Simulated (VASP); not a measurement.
# Al3GaN4 (P1) in VASP: notebook

Runs on Al3GaN4. Level: PBEsol. Tasks: single point.

Everything below comes from runs of VASP 6.6.1. Logs are shortened: lines on timing, memory, paths and dates and some standing lists are left out, and cuts for length are marked.

### 1 The cell of the first run

The typed cell holds 8 atoms: a = 4.989 Å, b = 3.138 Å, c = 5.489 Å, α = 89.73°, β = 90.00°, γ = 90.67°.

### 2 Single point, PBEsol (atoms moved at random and the cell strained at random)

The input, INCAR:

```
  PREC = Accurate
  ENCUT = 600
  EDIFF = 1E-6
  ISMEAR = 0
  SIGMA = 0.05
  LREAL = False
  LASPH = True
  NELM = 120
  ALGO = Normal
  ISIF = 2
  LWAVE = False
  LCHARG = False
  GGA = PS
  NBANDS = 31
  GGA_COMPAT = False
```

The input, KPOINTS:

```
Automatic mesh
0
Gamma
  6 8 4
```

The input, POSCAR:

```
Al3GaN4
1.0
    4.9893868201     -0.0293416922      0.0015078431
   -0.0182104078      3.1375483244      0.0074017601
   -0.0017069175      0.0128308825      5.4893631333
Al Ga N
3 1 4
Direct
    0.5061720026      0.5234715854      0.1614654418
   -0.0340258865      0.4597499865      0.8219524156
    0.0559100757     -0.0059843461      0.3367384081
    0.5169649371      0.0432093775      0.6641204310
    0.1074392579      0.0018571168      0.6767173687
    0.1069991183      0.5082137671      0.1824603830
    0.5985462498      0.4576582963      0.8531386084
    0.6255932451      0.0118242164      0.3034079433
```

Potentials or basis: VASP PAW PBE potentials, release 64 (Al, Ga_d, N).

Launch:

```bash
> cat potpaw_PBE.64/Al/POTCAR potpaw_PBE.64/Ga_d/POTCAR potpaw_PBE.64/N/POTCAR > POTCAR
> mpirun -np 1 vasp_std > vasp.out
```

OUTCAR:

```text
PREC = Accurate
   ENCUT = 600
   EDIFF = 1E-6
   ISMEAR = 0
   LREAL = False
   LASPH = True
   NELM = 120
   ISIF = 2
   GGA = PS

 ion  position               nearest neighbor table
   1  0.506  0.523  0.161-   7 1.77   8 1.82   8 1.88   6 1.99   3 2.87   3 2.94   2 2.96   4 3.13
                             4 3.14   3 3.25   2 3.28   3 3.36
   2  0.966  0.460  0.822-   5 1.80   7 1.84   5 2.00   6 2.11   4 2.72   1 2.96   4 3.03   3 3.08
                             3 3.17   3 3.21   1 3.28   3 3.32
   3  0.056  0.994  0.337-   6 1.77   6 1.83   5 1.88   8 2.16   1 2.87   4 2.92   1 2.94   2 3.08
                             2 3.17   2 3.21   1 3.25   2 3.32   1 3.36
   4  0.517  0.043  0.664-   7 1.71   5 2.05   8 2.06   7 2.15   2 2.72   3 2.92   2 3.03   1 3.13
                             1 3.14
   5  0.107  0.002  0.677-   2 1.80   3 1.88   2 2.00   4 2.05
   6  0.107  0.508  0.182-   3 1.77   3 1.83   1 1.99   2 2.11
   7  0.599  0.458  0.853-   4 1.71   1 1.77   2 1.84   4 2.15
   8  0.626  0.012  0.303-   1 1.82   1 1.88   4 2.06   3 2.16

  LATTYP: Found a triclinic cell.
 ALAT       =     3.1376099013
 B/A-ratio  =     1.5902146796
 C/A-ratio  =     1.7495413919
 COS(alpha) =     0.0000224853
 COS(beta)  =     0.0046981981
 COS(gamma) =     0.0116837011

  Lattice vectors:

 A1 = (  -0.0182104078,   3.1375483244,   0.0074017601)
 A2 = (  -4.9893868201,   0.0293416922,  -0.0015078431)
 A3 = (  -0.0017069175,   0.0128308825,   5.4893631333)

Analysis of symmetry for initial positions (statically):
=====================================================================
 Subroutine PRICEL returns:
 Original cell was already a primitive cell.

 Routine SETGRP: Setting up the symmetry group for a
 triclinic supercell.

 Subroutine GETGRP returns: Found  1 space group operations
 (whereof  1 operations were pure point group operations)
 out of a pool of  2 trial point group operations.

The static configuration has the point symmetry C_1 .

Analysis of symmetry for dynamics (positions and initial velocities):
=====================================================================
 Subroutine PRICEL returns:
 Original cell was already a primitive cell.

 Routine SETGRP: Setting up the symmetry group for a
 triclinic supercell.
[... 112 lines left out ...]
   LNONCOLLINEAR =      F non collinear calculations
   LSORBIT =      F    spin-orbit coupling
   LASPH  =      T    aspherical Exc in radial PAW
   ENCUT  =  600.0 eV  44.10 Ry    6.64 a.u.   9.97  6.27 10.96*2*pi/ulx,y,z
   NELM   =    120;   NELMIN=  2; NELMDL= -5     # of ELM steps
   EDIFF  = 0.1E-05   stopping-criterion for ELM
   LREAL  =      F    real-space projection
   EDIFFG = 0.1E-04   stopping-criterion for IOM
   NSW    =      0    number of steps for IOM
   IBRION =     -1    ionic relax: 0-MD 1-quasi-New 2-CG
   NFREE  =      0    steps in history (QN), initial steepest desc. (CG)
   ISIF   =      2    stress and relaxation
   ISYM   =      2    0-nonsym 1-usesym 2-fastsym
   POTIM  = 0.5000    time-step for ionic-motion
   TEBEG  =    0.0;   TEEND  =   0.0 temperature during run
   PSTRESS=    0.0 pullay stress
   NELECT =      42.0000    total number of electrons
   NUPDOWN=      -1.0000    fix difference up-down
   EMIN   =  10.00;   EMAX   =-10.00  energy-range for DOS
   EFERMI =   0.00;   METHOD = LEGACY
   ISMEAR =     0;   SIGMA  =   0.05  broadening in eV -4-tet -1-fermi 0-gaus
   EFERMI_NEDOS =   21; number of points for ismear=-14 and -15
   IALGO  =     38    algorithm
   IMIX   =      4    mixing-type and parameters
     AMIX     =   0.40;   BMIX     =  1.00
     AMIX_MAG =   1.60;   BMIX_MAG =  1.00
  volume/ion in A,a.u.               =      10.74        72.49
  Fermi-wavevector in a.u.,A,eV,Ry     =   1.289567  2.436928 22.626246  1.662982
  Thomas-Fermi vector in A             =   2.421452
   LORBIT       =      0    0 simple, 1 ext, 2 COOP (PROOUT), +10 PAW based schemes
   GGA     = PS    functional components
   LHFCALC =     F    Hartree Fock is set to
   AEXX    =    0.0000 exact exchange contribution
   IVDW    =     0    specifies the selected vdW correction
   LEPSILON=     F    determine dielectric tensor
   LRPA    =     F    only Hartree local field effects (RPA)
 non-spin polarized calculation
 Gauss-broadening in eV      SIGMA  =   0.05
  energy-cutoff  :      600.00
  volume of cell :       85.93
 maximum number of plane-waves:      2896
   NGX = 19   NGY = 13   NGZ = 21

 number of electron      42.0000000 magnetization

 Free energy of the ion-electron system (eV)
  ---------------------------------------------------
  ext. energy  EPLUGINS =         0.00000000
  ---------------------------------------------------
  free energy    TOTEN  =       -58.10090202 eV

  energy without entropy =      -58.10090202  energy(sigma->0) =      -58.10090202

 E-fermi :   6.5069     XC(G=0): -11.2954

 val. band max:        6.3031899736   @ k =   0.0000   0.0000   0.0000
 cond. band min:       8.7211088341   @ k =   0.0000   0.0000   0.0000
 fundamental gap:      2.4179188604
 Fermi energy:         6.5069391436

 k-point     1 :       0.0000    0.0000    0.0000
  band No.  band energies     occupation
      1     -10.0406      2.00000
      2      -8.6854      2.00000
      3      -8.1715      2.00000
      4      -7.6404      2.00000
      5      -7.5102      2.00000
      6      -7.4303      2.00000
[... 805 lines left out ...]
     30      15.6346      0.00000
     31      16.2965      0.00000

 [... further k-points ...]
[... 5 lines left out ...]
  --------------------------------------------------------------------------------------
  -------------------------------------------------------------------------------------
  Total       -0.3346060      7.3076483      1.5971087      1.1714256      5.5807187      0.1687497
  in kB       -6.2388124    136.2529268     29.7784904     21.8415228    104.0538918      3.1463809
  external PRESSURE =      53.2642016 kB  Pullay stress =       0.0000000 kB

 VOLUME and BASIS-vectors are now :
 -----------------------------------------------------------------------------
  energy-cutoff  :      600.00
  volume of cell :       85.93
      direct lattice vectors                 reciprocal lattice vectors
     4.989386820 -0.029341692  0.001507843     0.200432253  0.001163173  0.000059606
    -0.018210408  3.137548324  0.007401760     0.001874636  0.318732827 -0.000744426
    -0.001706918  0.012830882  5.489363133    -0.000057583 -0.000430093  0.182171483

 POSITION                                       TOTAL-FORCE (eV/Angst)
 -----------------------------------------------------------------------------------
      2.51568      1.62964      0.89098        -1.049316     -0.838969      1.465034
      4.80984      1.42469      4.51685         2.229484      2.137300      1.980972
      0.26028      3.12145      1.85592        -2.543136      1.019516      0.380404
      2.57742      0.12892      3.64670        -2.084725     -4.107818     -2.850288
      0.53487      0.01136      3.71492         0.016919     -1.628865     -0.552920
      0.52429      1.59375      1.00551         1.550607     -1.012441     -2.116088
      2.97659      1.42931      4.68748         1.807773      3.866639     -0.714340
      3.12059      0.02264      1.66655         0.072395      0.564639      2.407226
 -----------------------------------------------------------------------------------
    total drift:                               -0.000594     -0.000615      0.000038

  FREE ENERGIE OF THE ION-ELECTRON SYSTEM (eV)
  ---------------------------------------------------
  free  energy   TOTEN  =       -58.1009020199 eV

  energy  without entropy=      -58.1009020199  energy(sigma->0) =      -58.10090202
```

OSZICAR:

```text
N       E                     dE             d eps       ncg     rms          rms(c)
DAV:   1     0.368396232068E+03    0.36840E+03   -0.20808E+04  6696   0.188E+03
DAV:   2    -0.115702476379E+02   -0.37997E+03   -0.35156E+03  7129   0.516E+02
DAV:   3    -0.649085584880E+02   -0.53338E+02   -0.52475E+02  7112   0.147E+02
DAV:   4    -0.673201711954E+02   -0.24116E+01   -0.24006E+01  8266   0.351E+01
DAV:   5    -0.673749214502E+02   -0.54750E-01   -0.54725E-01  7293   0.497E+00    0.166E+01
DAV:   6    -0.580880463736E+02    0.92869E+01   -0.27757E+01  9993   0.582E+01    0.564E+00
DAV:   7    -0.582018944746E+02   -0.11385E+00   -0.33157E+00  7425   0.120E+01    0.408E+00
DAV:   8    -0.581174152311E+02    0.84479E-01   -0.33991E-01  8412   0.540E+00    0.929E-01
DAV:   9    -0.581016767929E+02    0.15738E-01   -0.54628E-02  9556   0.397E+00    0.494E-01
DAV:  10    -0.581006711870E+02    0.10056E-02   -0.18963E-02  7558   0.831E-01    0.224E-01
DAV:  11    -0.581009005748E+02   -0.22939E-03   -0.17398E-03  8702   0.362E-01    0.533E-02
DAV:  12    -0.581009028683E+02   -0.22935E-05   -0.23591E-04  8348   0.152E-01    0.315E-02
DAV:  13    -0.581009027049E+02    0.16340E-06   -0.44691E-05  7553   0.427E-02    0.185E-02
DAV:  14    -0.581009020199E+02    0.68497E-06   -0.82755E-06  8461   0.281E-02
   1 F= -.58100902E+02 E0= -.58100902E+02  d E =-.902905E-11
```

It took 6.5 min on 1 thread of Oxide Virtual Turin-like, shared host; peak memory 0.39 GiB.

Results:

| Property | Result |
| --- | --- |
| Free energy | -58.1009 eV |
| Pressure | 5.3 GPa |
| Largest force | 5.417 eV/Å |
| Band gap on the k mesh | 2.42 eV |

Forces on the atoms (eV/Å):
```
Al  -1.049 -0.839  1.465
Al   2.229  2.137  1.981
Al  -2.543  1.020  0.380
Ga  -2.085 -4.108 -2.850
N    0.017 -1.629 -0.553
N    1.551 -1.012 -2.116
N    1.808  3.867 -0.714
N    0.072  0.565  2.407
```

Stress tensor (GPa, compression positive):
```
-0.62  2.18  0.31
 2.18 13.63 10.41
 0.31 10.41  2.98
```

Caveat: the cell differs from its parent crystal (atoms moved at random and the cell strained at random); the stress differs along the axes, from -1 to 14 GPa; the PAW data sets were made with another functional, which shifts forces and pressure a little.

### 3 Single point, PBEsol (atoms moved at random and the cell strained at random)

The input, INCAR:

```
ALGO     = Normal         # electronic algorithm
EDIFF    = 1E-6           # SCF threshold, eV
ENCUT    = 600            # plane-wave cutoff, eV
GGA      = PS             # functional
GGA_COMPAT= False        
ISIF     = 2              # what is computed and relaxed
ISMEAR   = 0              # smearing method
LASPH    = True           # aspherical terms in the spheres
LCHARG   = False          # write CHGCAR
LREAL    = False          # projectors in reciprocal space
LWAVE    = False          # write WAVECAR
NBANDS   = 31             # bands
NELM     = 120            # most SCF steps
PREC     = Accurate       # precision mode
SIGMA    = 0.05           # smearing width, eV
```

The input, KPOINTS:

```
k-points
0
Gamma
  6 8 4
```

The input, POSCAR:

```
Al3GaN4
1.0
    5.0279713536     -0.1630282556     -0.1017823382
   -0.1011792268      3.1274971952     -0.0205928312
   -0.1126986336     -0.0355404872      5.7177822361
Al Ga N
3 1 4
Direct
    0.5174682068      0.6252024361      0.1999493312
    0.0291077003      0.5849296239      0.7907807213
   -0.0095351024     -0.0148055545      0.3431732063
    0.4134408615      0.0110353422      0.7347043662
    0.1986329392     -0.0844523731      0.6737023417
    0.0620824769      0.4287240615      0.1360800227
    0.6659392102      0.4685510045      0.7852939447
    0.6064627075     -0.0191845406      0.3363170658
```

Potentials or basis: VASP PAW PBE potentials, release 64 (Al, Ga_d, N).

Launch:

```bash
> cat potpaw_PBE.64/Al/POTCAR potpaw_PBE.64/Ga_d/POTCAR potpaw_PBE.64/N/POTCAR > POTCAR
> mpirun -np 1 vasp_std > vasp.out
```

Run time: 7.5 min. Hardware: 1 thread of Oxide Virtual Turin-like, shared host; peak memory 0.4 GiB.

Results (log left out):

* Free energy: -28.8084 eV
* Pressure: 93.7 GPa
* Largest force: 108.147 eV/Å
* Band gap on the k mesh: 0.84 eV

Forces in eV/Å, atoms in the order of the input:
```
Al   -6.871 -21.534 -12.921
Al  -11.731 -11.165   9.789
Al   -0.804  -0.763  -2.069
Ga  101.724  24.283  27.539
N   -91.213 -13.865 -36.189
N     2.713   2.338   1.015
N    -1.314   1.100   1.257
N     7.495  19.606  11.579
```

Stress tensor (GPa, compression positive):
```
193.60  79.22  58.89
 79.22  59.06  27.42
 58.89  27.42  28.48
```

Levels at points of the mesh, in eV from the valence-band top:
```
           k point  band 19  band 20  band 21  band 22  band 23  band 24
(0.00, 0.00, 0.00)    -1.11    -0.41     0.00     0.84     3.09     4.03
(0.50, 0.00, 0.00)    -1.29    -0.42    -0.01     2.23     2.67     4.34
(0.00, 0.50, 0.00)    -2.26    -1.94    -1.04     2.65     3.33     4.40
(0.50, 0.50, 0.00)    -2.09    -1.80    -0.28     2.63     3.34     4.25
(0.00, 0.00, 0.50)    -1.27    -0.87    -0.14     2.10     3.07     4.08
(0.50, 0.00, 0.50)    -1.37    -1.01    -0.25     2.90     3.20     4.08
(0.00, 0.50, 0.50)    -2.21    -1.31    -0.43     2.37     2.66     3.71
(0.50, 0.50, 0.50)    -1.65    -1.49    -0.63     1.84     2.08     3.79
```

Caveat: the cell differs from its parent crystal (atoms moved at random and the cell strained at random); atoms lie so close that the PAW spheres overlap strongly, which falsifies energies and pressures; the stress differs along the axes, from 28 to 194 GPa; the PAW data sets were made with another functional, which shifts forces and pressure a little.
